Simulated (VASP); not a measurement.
The system is HgS.

```xyz
6
Lattice="4.0970 0.0000 0.0000 -2.0485 3.5481 0.0000 0.0000 0.0000 9.3128" Properties=species:S:1:pos:R:3 pbc="T T T"
Hg    2.9093    0.0000    6.2086
Hg   -1.4547    2.5196    3.1043
Hg    0.5938    1.0285    0.0000
S     2.0477    0.0000    1.5521
S    -1.0239    1.7734    7.7607
S     1.0246    1.7747    4.6564
```

```yaml
Program: VASP 6.6.1
Task: relaxation of the atoms
Functional: PBEsol
Potentials_or_basis: VASP PAW PBE potentials, release 64 (Hg, S)
Cutoff: 450 eV
k_mesh: 6 × 6 × 2
Occupations: gaussian, width 0.01 eV
Spin: no spin polarisation
```

At the start: pressure 2.9 GPa; volume 22.56 Å³/atom.

Q: Where does the relaxation end?

A: Over 11 steps the energy falls by 5.5 meV/atom; space group P3_221 (No. 154, to 0.05 Å).

The path:
| step | energy change (eV) | largest force (eV/Å) | pressure (GPa) |
| --- | --- | --- | --- |
| 1 | 0.0000 | 0.3461 | 2.88 |
| 2 | -0.0143 | 0.2161 | 2.35 |
| 3 | -0.0244 | 0.0880 | 1.39 |
| 4 | -0.0244 | 0.0869 | 1.42 |
| 5 | -0.0259 | 0.0786 | 1.38 |
| 6 | -0.0293 | 0.0544 | 1.26 |
| 7 | -0.0326 | 0.0072 | 1.04 |
| 8 | -0.0327 | 0.0054 | 1.00 |
| 9 | -0.0327 | 0.0057 | 0.99 |
| 10 | -0.0327 | 0.0023 | 0.96 |
| 11 | -0.0327 | 0.0012 | 0.97 |

Final structure:
```yaml
crystal:
  lattice:
    - [4.09699, 0.00000, 0.00000]
    - [-2.04849, 3.54809, 0.00000]
    - [0.00000, 0.00000, 9.31283]
  atoms:
    - { symbol: Hg, position: [0.69269, 0.00000, 0.66667] }
    - { symbol: Hg, position: [0.00000, 0.69269, 0.33333] }
    - { symbol: Hg, position: [0.30731, 0.30731, 0.00000] }
    - { symbol: S, position: [0.51411, 0.00000, 0.16667] }
    - { symbol: S, position: [0.00000, 0.51411, 0.83333] }
    - { symbol: S, position: [0.48589, 0.48589, 0.50000] }
```

Caveat: the PAW data sets were made with another functional, which shifts forces and pressure a little.

The PBEsol relaxation behind this (6 atoms in its input) took 5 min of wall time on one MPI rank of Intel Xeon Platinum 8259CL (Skylake/Cascade Lake). Command: `mpirun -np 1 vasp_std > vasp.out`. The host was shared with other jobs, which can slow a run.
